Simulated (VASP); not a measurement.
# BP in VASP: single point with HSE06

Aim: the single point of BP with HSE06.

Everything below comes from runs of VASP 6.6.1. Logs are shortened: lines on timing, memory, paths and dates and some standing lists are left out, and cuts for length are marked.

**1. The cell of the first run**

The cell holds a slab with vacuum, 2 atoms: a = 3.218 Å, b = 3.218 Å, c = 21.400 Å, α = 90.00°, β = 90.00°, γ = 120.00°.

**2. Single point, HSE06**

File POSCAR:

```
BP
1.0
    3.2175800203      0.0000000000      0.0000000000
   -1.6087900101      2.7865060363      0.0000000000
    0.0000000000      0.0000000000     21.4000000000
B P
1 1
Direct
    0.3333333333      0.6666666667      0.6585048832
    0.0000000000      0.0000000000      0.6581721378
```

File INCAR.step1:

```
SYSTEM = BP
PREC = Accurate ; ENCUT = 420
EDIFF = 1E-5 ; ISMEAR = 0
SIGMA = 0.04 ; LREAL = .False.
LASPH = .True. ; NELM = 120
ALGO = Normal ; ISIF = 2
LWAVE = .True. ; LCHARG = .False.
LDIPOL = .True. ; IDIPOL = 3
DIPOL = 0.5 0.5 0.658 ; NBANDS = 11
GGA = PE ; GGA_COMPAT = .False.
NELMDL = -8
```

File INCAR.step2:

```
SYSTEM = BP
PREC = Accurate ; ENCUT = 420
EDIFF = 1E-6 ; ISMEAR = 0
SIGMA = 0.04 ; LREAL = .False.
LASPH = .True. ; NELM = 120
ALGO = Normal ; ISIF = 2
LWAVE = .False. ; LCHARG = .False.
LDIPOL = .True. ; IDIPOL = 3
DIPOL = 0.5 0.5 0.658 ; GGA = PE
LHFCALC = .True. ; HFSCREEN = 0.2079
PRECFOCK = Normal ; NBANDS = 11
ISTART = 1 ; GGA_COMPAT = .False.
```

File KPOINTS:

```
regular mesh
0
Gamma
  6 6 1
  0 0 0
```

Potentials or basis: VASP PAW PBE potentials, release 64 (B, P).

Launch:

```sh
cat potpaw_PBE.64/B/POTCAR potpaw_PBE.64/P/POTCAR > POTCAR
cp INCAR.step1 INCAR
mpirun -np 1 vasp_std > vasp.out
cp INCAR.step2 INCAR
mpirun -np 1 vasp_std > vasp.out
```

OUTCAR:

```text
SYSTEM = BP
   PREC = Accurate
   ENCUT = 420
   EDIFF = 1E-6
   ISMEAR = 0
   LREAL = .False.
   LASPH = .True.
   NELM = 120
   ISIF = 2
   GGA = PE
   LHFCALC = .True.
   HFSCREEN = 0.2079
   PRECFOCK = Normal
   ISTART = 1

 ion  position               nearest neighbor table
   1  0.333  0.667  0.659-   2 1.86   2 1.86   2 1.86
   2  0.000  0.000  0.658-   1 1.86   1 1.86   1 1.86

  LATTYP: Found a hexagonal cell.
 ALAT       =     3.2175800203
 C/A-ratio  =     6.6509612395

  Lattice vectors:

 A1 = (   3.2175800203,   0.0000000000,   0.0000000000)
 A2 = (  -1.6087900101,   2.7865060363,   0.0000000000)
 A3 = (   0.0000000000,   0.0000000000,  21.4000000000)

Analysis of symmetry for initial positions (statically):
=====================================================================
 Subroutine PRICEL returns:
 Original cell was already a primitive cell.

 Routine SETGRP: Setting up the symmetry group for a
 hexagonal supercell.

 Subroutine GETGRP returns: Found  6 space group operations
 (whereof  6 operations were pure point group operations)
 out of a pool of 24 trial point group operations.

The static configuration has the point symmetry C_3v.

Analysis of symmetry for dynamics (positions and initial velocities):
=====================================================================
 Subroutine PRICEL returns:
 Original cell was already a primitive cell.

 Routine SETGRP: Setting up the symmetry group for a
 hexagonal supercell.

 Subroutine GETGRP returns: Found  6 space group operations
 (whereof  6 operations were pure point group operations)
 out of a pool of 24 trial point group operations.

The dynamic configuration has the point symmetry C_3v.

 Subroutine INISYM returns: Found  6 space group operations
 (whereof  6 operations are pure point group operations),
 and found     1 'primitive' translations

----------------------------------------------------------------------------------------

                                     Primitive cell

  volume of cell :     191.8683

  direct lattice vectors                    reciprocal lattice vectors
     3.217580020  0.000000000  0.000000000     0.310792581  0.179436180  0.000000000
    -1.608790010  2.786506036  0.000000000     0.000000000  0.358872361  0.000000000
     0.000000000  0.000000000 21.400000000     0.000000000  0.000000000  0.046728972

  length of vectors
     3.217580020  3.217580020 21.400000000     0.358872361  0.358872361  0.046728972

  position of ions in fractional coordinates (direct lattice)
     0.333333333  0.666666667  0.658504883
     0.000000000  0.000000000  0.658172138

  ion indices of the primitive-cell ions
   primitive index   ion index
                 1           1
                 2           2

----------------------------------------------------------------------------------------

 KPOINTS: regular mesh

Automatic generation of k-mesh.
 Grid dimensions read from file:
 generate k-points for:    6    6    1

 Generating k-lattice:

  Cartesian coordinates                     Fractional coordinates (reciprocal lattice)
     0.051798764  0.029906030  0.000000000     0.166666667  0.000000000  0.000000000
     0.000000000  0.059812060  0.000000000     0.000000000  0.166666667  0.000000000
     0.000000000  0.000000000  0.046728972     0.000000000  0.000000000  1.000000000

  Length of vectors
     0.059812060  0.059812060  0.046728972

  Shift w.r.t. Gamma in fractional coordinates (k-lattice)
     0.000000000  0.000000000  0.000000000

 Subroutine IBZKPT returns following result:
 ===========================================

 Found      7 irreducible k-points:

 Following reciprocal coordinates:
            Coordinates               Weight
  0.000000  0.000000  0.000000      1.000000
  0.166667 -0.000000  0.000000      6.000000
  0.333333 -0.000000  0.000000      6.000000
  0.500000 -0.000000  0.000000      3.000000
  0.166667  0.166667  0.000000      6.000000
  0.333333  0.166667  0.000000     12.000000
  0.333333  0.333333  0.000000      2.000000
   k-points           NKPTS =      7   k-points in BZ     NKDIM =     36   number of bands    NBANDS=     11
   number of dos      NEDOS =    301   number of ions     NIONS =      2
   total plane-waves  NPLWV =  82944
   dimension x,y,z NGX =    24 NGY =   24 NGZ =  144
   dimension x,y,z NGXF=    48 NGYF=   48 NGZF=  288
   ions per type =               1   1
   NGX,Y,Z   is equivalent  to a cutoff of  12.40, 12.40, 11.19 a.u.
   NGXF,Y,Z  is equivalent  to a cutoff of  24.80, 24.80, 22.37 a.u.
 SYSTEM =  BP
   PREC   = accura    normal or accurate (medium, high low for compatibility)
   ISTART =      1    job   : 0-new  1-cont  2-samecut
   ICHARG =      0    charge: 1-file 2-atom 10-const
   ISPIN  =      1    spin polarized calculation?
   LNONCOLLINEAR =      F non collinear calculations
   LSORBIT =      F    spin-orbit coupling
   LASPH  =      T    aspherical Exc in radial PAW
   ENCUT  =  420.0 eV  30.87 Ry    5.56 a.u.   5.38  5.38 35.76*2*pi/ulx,y,z
   NELM   =    120;   NELMIN=  2; NELMDL=  0     # of ELM steps
   EDIFF  = 0.1E-05   stopping-criterion for ELM
   LREAL  =      F    real-space projection
   EDIFFG = 0.1E-04   stopping-criterion for IOM
   NSW    =      0    number of steps for IOM
   IBRION =     -1    ionic relax: 0-MD 1-quasi-New 2-CG
   NFREE  =      0    steps in history (QN), initial steepest desc. (CG)
   ISIF   =      2    stress and relaxation
   ISYM   =      3    0-nonsym 1-usesym 2-fastsym
   POTIM  = 0.5000    time-step for ionic-motion
   TEBEG  =    0.0;   TEEND  =   0.0 temperature during run
   PSTRESS=    0.0 pullay stress
   NELECT =       8.0000    total number of electrons
   NUPDOWN=      -1.0000    fix difference up-down
   EMIN   =  10.00;   EMAX   =-10.00  energy-range for DOS
   EFERMI =   0.00;   METHOD = LEGACY
   ISMEAR =     0;   SIGMA  =   0.04  broadening in eV -4-tet -1-fermi 0-gaus
   EFERMI_NEDOS =   21; number of points for ismear=-14 and -15
   IALGO  =     38    algorithm
   IMIX   =      1    mixing-type and parameters
     AMIX     =   0.40;   BMIX     =  1.00
     AMIX_MAG =   1.60;   BMIX_MAG =  1.00
  volume/ion in A,a.u.               =      95.93       647.40
  Fermi-wavevector in a.u.,A,eV,Ry     =   0.567680  1.072760  4.384625  0.322261
  Thomas-Fermi vector in A             =   1.606593
   LORBIT       =      0    0 simple, 1 ext, 2 COOP (PROOUT), +10 PAW based schemes
   GGA     = PE    functional components
   LHFCALC =     T    Hartree Fock is set to
   PRECFOCK=normal    Normal, Fast or Accurate (Low or Medium for compatibility)
   ENCUT4O =  -1.0   cutoff for four orbital integrals eV
   NKREDX  =     1    reduce k-point grid by
   NKREDY  =     1    reduce k-point grid by
   NKREDZ  =     1    reduce k-point grid by
   AEXX    =    0.2500 exact exchange contribution
   HFSCREEN=    0.2079 screening length (either q_TF or 0.3 A-1)
   HFSCREENC=   0.2079 screening length for correlation (either q_TF or 0.3 A-1)
   ENCUTFOCK=  -1.0 apply spherical cutoff to Coloumb kernel
   IVDW    =     0    specifies the selected vdW correction
   LEPSILON=     F    determine dielectric tensor
   LRPA    =     F    only Hartree local field effects (RPA)
 non-spin polarized calculation
 Gauss-broadening in eV      SIGMA  =   0.04
  energy-cutoff  :      420.00
  volume of cell :      191.87
 maximum number of plane-waves:      3815
 NGX is ok and might be reduce to    24
  NGX = 18; NGY = 18; NGZ =120

 number of electron       8.0000000 magnetization

 dipolmoment           0.000000      0.000000      0.000091 electrons x Angstroem

 Free energy of the ion-electron system (eV)
  ---------------------------------------------------
  ext. energy  EPLUGINS =         0.00000000
  ---------------------------------------------------
  free energy    TOTEN  =       -13.93815320 eV

  energy without entropy =      -13.93815320  energy(sigma->0) =      -13.93815320

 E-fermi :  -3.6875     XC(G=0):  -1.6610

 val. band max:       -3.9391181440   @ k =   0.3333   0.3333   0.0000
 cond. band min:      -2.5615264111   @ k =   0.3333   0.3333   0.0000
 fundamental gap:      1.3775917329
 Fermi energy:        -3.6875098959

 k-point     1 :       0.0000    0.0000    0.0000
  band No.  band energies     occupation
      1     -19.2572      2.00000
      2      -8.6590      2.00000
      3      -6.0016      2.00000
      4      -6.0016      2.00000
      5       0.3408      0.00000
      6       1.4235      0.00000
      7       1.5841      0.00000
      8       1.5841      0.00000
      9       1.6705      0.00000
     10       2.5436      0.00000
     11       2.5494      0.00000

 k-point     2 :       0.1667   -0.0000    0.0000
  band No.  band energies     occupation
      1     -18.7935      2.00000
      2      -8.1348      2.00000
      3      -7.9487      2.00000
      4      -6.7227      2.00000
      5       0.7452      0.00000
      6       1.0238      0.00000
      7       1.9514      0.00000
      8       2.2130      0.00000
      9       3.0757      0.00000
     10       3.2624      0.00000
     11       3.3385      0.00000

 k-point     3 :       0.3333   -0.0000    0.0000
  band No.  band energies     occupation
      1     -17.4728      2.00000
      2     -11.2649      2.00000
      3      -7.7526      2.00000
      4      -6.6289      2.00000
      5      -0.0312      0.00000
      6       0.3376      0.00000
      7       2.4511      0.00000
      8       3.5442      0.00000
      9       3.8221      0.00000
     10       4.6675      0.00000
     11       4.9286      0.00000

 k-point     4 :       0.5000   -0.0000    0.0000
  band No.  band energies     occupation
      1     -16.1536      2.00000
      2     -13.3536      2.00000
      3      -8.1571      2.00000
      4      -5.1172      2.00000
      5      -1.9510      0.00000
      6      -0.3806      0.00000
      7       4.5824      0.00000
      8       5.3914      0.00000
      9       6.0025      0.00000
     10       6.1899      0.00000
     11       6.4778      0.00000

 k-point     5 :       0.1667    0.1667    0.0000
  band No.  band energies     occupation
      1     -17.8942      2.00000
      2      -9.9866      2.00000
      3      -8.2765      2.00000
      4      -7.1090      2.00000
      5       1.4902      0.00000
      6       1.6846      0.00000
      7       2.0552      0.00000
      8       2.9918      0.00000
      9       3.2745      0.00000
     10       3.5077      0.00000
     11       4.1171      0.00000

 k-point     6 :       0.3333    0.1667    0.0000
  band No.  band energies     occupation
      1     -16.3391      2.00000
      2     -12.5250      2.00000
      3      -9.4659      2.00000
      4      -5.2913      2.00000
      5      -1.3281      0.00000
      6       1.7924      0.00000
      7       3.9388      0.00000
      8       4.4081      0.00000
      9       5.4105      0.00000
     10       5.4395      0.00000
     11       5.9289      0.00000

 k-point     7 :       0.3333    0.3333    0.0000
  band No.  band energies     occupation
      1     -15.4230      2.00000
      2     -12.9591      2.00000
      3     -10.9642      2.00000
      4      -3.9391      2.00000
      5      -2.5615      0.00000
      6       3.1329      0.00000
      7       4.3537      0.00000
      8       5.3846      0.00000
      9       6.5734      0.00000
     10       7.4639      0.00000
     11       7.5457      0.00000

------------------------ aborting loop because EDIFF is reached ----------------------------------------

 vacuum level on the upper side and lower side of the slab       (xc-potential included)         0.001        -0.001

  FORCE on cell =-STRESS in cart. coord.  units (eV):
  Direction    XX          YY          ZZ          XY          YZ          ZX
  --------------------------------------------------------------------------------------
  -------------------------------------------------------------------------------------
  Total       -0.6683143     -0.6683143     -0.0114729     -0.0000000      0.0000000      0.0000000
  in kB       -5.5806944     -5.5806944     -0.0958035     -0.0000000      0.0000000      0.0000000
  external PRESSURE =      -3.7523974 kB  Pullay stress =       0.0000000 kB

 VOLUME and BASIS-vectors are now :
 -----------------------------------------------------------------------------
  energy-cutoff  :      420.00
  volume of cell :      191.87
      direct lattice vectors                 reciprocal lattice vectors
     3.217580020  0.000000000  0.000000000     0.310792581  0.179436180  0.000000000
    -1.608790010  2.786506036  0.000000000     0.000000000  0.358872361  0.000000000
     0.000000000  0.000000000 21.400000000     0.000000000  0.000000000  0.046728972

 POSITION                                       TOTAL-FORCE (eV/Angst)
 -----------------------------------------------------------------------------------
     -0.00000      1.85767     14.09200        -0.000000      0.000000     -0.020600
      0.00000      0.00000     14.08488         0.000000     -0.000000      0.020600
 -----------------------------------------------------------------------------------
    total drift:                                0.000000     -0.000000     -0.000018

  FREE ENERGIE OF THE ION-ELECTRON SYSTEM (eV)
  ---------------------------------------------------
  free  energy   TOTEN  =       -13.9381532004 eV

  energy  without entropy=      -13.9381532004  energy(sigma->0) =      -13.93815320

 vacuum level on the upper side and lower side of the slab         1.502         1.500
```

Wall time 8.1 min (1 thread of Intel Xeon 8259CL, shared host); peak memory 0.38 GiB.

Results:

```
Free energy            : -13.9382 eV
Largest force          : 0.021 eV/Å
Band gap on the k mesh : 1.38 eV
```

Forces on the atoms (eV/Å):
```
B    0.000  0.000 -0.021
P    0.000  0.000  0.021
```

Caveat: the PAW data sets were made with another functional, which shifts forces and pressure a little.
